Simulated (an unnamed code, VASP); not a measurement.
# Two plane-wave programs on LaScF2

INCAR

```
PREC = Accurate
ENCUT = 600
EDIFF = 1E-6
ISMEAR = 0
SIGMA = 0.1
LREAL = F
LASPH = T
NELM = 100
ALGO = Normal
ISIF = 3
LWAVE = F
LCHARG = F
GGA = PE
IBRION = 2
NSW = 90
EDIFFG = -0.04
```

File KPOINTS:

```
Automatic mesh
0
Gamma
  4 4 4
```

Contents of POSCAR:

```
LaScF2
1.0
    0.0000000000      4.1062623900      4.1062623900
    4.1062623900      0.0000000000      4.1062623900
    4.1062623900      4.1062623900      0.0000000000
La Sc F
2 2 4
Direct
    0.7500000000      0.7500000000      0.7500000000
    0.5000000000      0.5000000000      0.5000000000
    0.0000000000      0.0000000000      0.0000000000
    0.2500000000      0.2500000000      0.2500000000
    0.1250000000      0.1250000000      0.1250000000
    0.1250000000      0.1250000000      0.6250000000
    0.1250000000      0.6250000000      0.1250000000
    0.6250000000      0.1250000000      0.1250000000
```

Input for the unnamed code:

```yaml
crystal:
  lattice:
    - [0.0, 4.10626239, 4.10626239]
    - [4.10626239, 0.0, 4.10626239]
    - [4.10626239, 4.10626239, 0.0]
  atoms:
    - { symbol: La, position: [0.75, 0.75, 0.75] }
    - { symbol: La, position: [0.5, 0.5, 0.5] }
    - { symbol: Sc, position: [0.0, 0.0, 0.0] }
    - { symbol: Sc, position: [0.25, 0.25, 0.25] }
    - { symbol: F, position: [0.125, 0.125, 0.125] }
    - { symbol: F, position: [0.125, 0.125, 0.625] }
    - { symbol: F, position: [0.125, 0.625, 0.125] }
    - { symbol: F, position: [0.625, 0.125, 0.125] }
basis:
  ecutwfc: 420
kpoints:
  mp_grid: { grid: [4, 4, 4] }
hamiltonian:
  xc: pbe
scf:
  occupations: { method: gaussian, width: 0.1 }
  lower_state_search: "off"
output:
  forces: true
  stress: true
  eigenvalues: true
relax:
  adjacent_minimum: "off"
  f_tol: 0.04
  max_steps: 70
  cell: { stress_tol: 0.4 }
```

Alike in both runs: task relaxation of cell and atoms; functional PBE; k mesh 4 × 4 × 4; occupations gaussian, width 0.1 eV; no spin polarisation.

```csv
,VASP,unnamed code
version,VASP 6.6.1,unnamed code
potentials or method,"VASP PAW PBE potentials, release 64 (La, Sc_sv, F), cutoff 600 eV","scalar-relativistic, plane waves, PAW"
valence electrons in the cell,72,72
```

|  | VASP | unnamed code | unnamed code less VASP |
| --- | --- | --- | --- |
| gap on the k mesh at the Fermi level, each at its own relaxed structure (eV) | none | none | - |
| relaxed volume (Å³/atom) | 25.36 | 25.59 | +0.231 |
| relaxed cell length with the largest relative difference (Å) | 6.595 | 6.615 | +0.0200 |

A gap of «none» marks a metal or a gap that the smearing closes.

Spin-orbit coupling is off throughout. Noted on VASP's run: the volume moved by over 15 %.

How long it took:

|  | unnamed code | VASP |
| --- | --- | --- |
| wall time | 98 s | not given |
| run on | 1 thread | 1 core |
| processor | Intel Xeon at 2.5 GHz (Skylake/Cascade Lake) | Intel Xeon 6975P-C (Granite Rapids) |
| launch command | `dft run input.yaml --threads 1 --pin off --max-ram 2560MiB --backend cpu --events-out ev --progress --plain --runs-dir out` | `mpirun -np 1 vasp_std > vasp.out` |

Each run was timed once on a host shared with other jobs, which can slow it. The unnamed code's time covers its whole relaxation, of 8 steps. The unnamed code was a development build. These times show the scale of the cost.
